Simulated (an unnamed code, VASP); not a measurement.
# Nb16H in VASP and in the unnamed code

```
Nb H
1.0
     6.60000    0.00000    0.00000
     0.00000    6.60000    0.00000
     0.00000    0.00000    6.60000
Nb H
16 1
Direct
  0.99997 0.00082 0.99953
  0.50547 0.00605 0.99953
  0.99997 0.49911 0.99953
  0.99750 0.00002 0.49951
  0.25159 0.24997 0.24946
  0.50547 0.49388 0.99953
  0.49824 0.99989 0.49953
  0.75232 0.24996 0.24957
  0.99750 0.49991 0.49951
  0.24436 0.74996 0.25559
  0.25156 0.24996 0.74960
  0.49824 0.50004 0.49953
  0.74985 0.74996 0.25038
  0.75231 0.24996 0.74951
  0.24430 0.74996 0.74339
  0.74984 0.74996 0.74868
  0.37484 0.74996 0.99942
```

Alike in both runs: functional PBE; dispersion D3(BJ); k mesh 3 × 3 × 3; occupations gaussian, width 0.05 eV; no spin polarisation.

The unnamed code relaxed the structure, and its values are those at the end. VASP's run is a single point on that final structure, the one shown.

```csv
,VASP,unnamed code
version,VASP 6.6.1,unnamed code
potentials or method,"VASP PAW PBE potentials, release 64 (Nb_sv, H)","scalar-relativistic, plane waves, PAW"
plane-wave cutoff (eV),520,420
valence electrons in the cell,209,209
```

|  | VASP | unnamed code | unnamed code less VASP |
| --- | --- | --- | --- |
| rms of the force components (eV/Å) | 0.005 | 0.006 | 0.0000 |

Time and hardware:

|  | VASP | unnamed code |
| --- | --- | --- |
| wall time | not given | 59 s |
| run on | 1 core | 4 threads |
| processor | Intel Xeon 6975P-C (Granite Rapids) | Intel Xeon Platinum 8488C (Sapphire Rapids) |
| launch command | `mpirun -np 1 vasp_std > vasp.out` | `dft run input.yaml --threads 4 --pin off --max-ram 10240MiB --backend cpu --events-out ev --progress --plain --runs-dir out` |

Each run was timed once on a host shared with other jobs, which can slow it. The unnamed code's time covers its whole relaxation, of 5 steps. The unnamed code was a development build. These times show the scale of the cost.
